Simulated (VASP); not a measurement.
Write the native input for VASP 6.6.1 that does the following.

| Property | Result |
| --- | --- |
| Task | single point |
| Functional | PBE0 |
| Potentials or basis | VASP PAW PBE potentials, release 64 (S, Mg) |
| Cutoff | 520 eV |
| k mesh | 4 × 4 × 4 |
| Occupations | fermi-dirac, width 0.05 eV |
| Spin | no spin polarisation |
| Dipole correction | no |
| Grid for exact exchange (PRECFOCK) | Normal |
| Further INCAR settings | ALGO = Normal; EDIFF = 1e-06; NBANDS = 11 |
| Share of exact exchange | 0.25 |

Crystal: MgS.

```xyz
2
Lattice="0.0000 2.8331 2.8331 2.8331 0.0000 2.8331 2.8331 2.8331 0.0000" Properties=species:S:1:pos:R:3 pbc="T T T"
S     1.4166    1.4166    1.4166
Mg    0.0000    0.0000    0.0000
```

These files were run (other wordings do the same):

POSCAR

```
MgS
1.0
    0.0000000000      2.8331200468      2.8331200468
    2.8331200468      0.0000000000      2.8331200468
    2.8331200468      2.8331200468      0.0000000000
S Mg
1 1
Direct
    0.2500000000      0.2500000000      0.2500000000
    0.0000000000      0.0000000000      0.0000000000
```

INCAR.step1

```
PREC = Accurate
ENCUT = 520
EDIFF = 1E-5
ISMEAR = -1
SIGMA = 0.05
LREAL = False
LASPH = True
NELM = 60
ALGO = Normal
ISIF = 2
LWAVE = True
NBANDS = 11
GGA = PE
```

INCAR.step2

```
PREC = Accurate
ENCUT = 520
EDIFF = 1E-6
ISMEAR = -1
SIGMA = 0.05
LREAL = False
LASPH = True
NELM = 60
ALGO = Normal
ISIF = 2
LWAVE = False
LCHARG = True
GGA = PE
LHFCALC = True
AEXX = 0.25
PRECFOCK = Normal
LELF = True
LVHAR = True
NBANDS = 11
ISTART = 1
```

KPOINTS

```
Automatic mesh
0
Gamma
  4 4 4
```

Potentials or basis: VASP PAW PBE potentials, release 64 (S, Mg).

Run with:

```bash
$ cat potpaw_PBE.64/S/POTCAR potpaw_PBE.64/Mg/POTCAR > POTCAR
$ cp INCAR.step1 INCAR
$ mpirun -np 1 vasp_std > vasp.out
$ cp INCAR.step2 INCAR
$ mpirun -np 1 vasp_std > vasp.out
```

Results of the run:

| Property | Result |
| --- | --- |
| Pressure | -0.3 GPa |
| Band gap on the k mesh | 5.23 eV |

Caveat: the k points lie up to 0.48 Å⁻¹ apart; the PAW data sets were made with another functional, which shifts forces and pressure a little.

Wall time 55 s on 1 thread of Intel(R) Xeon(R) Platinum 8559C (Emerald Rapids), on a shared host, peak memory 0.17 GiB.
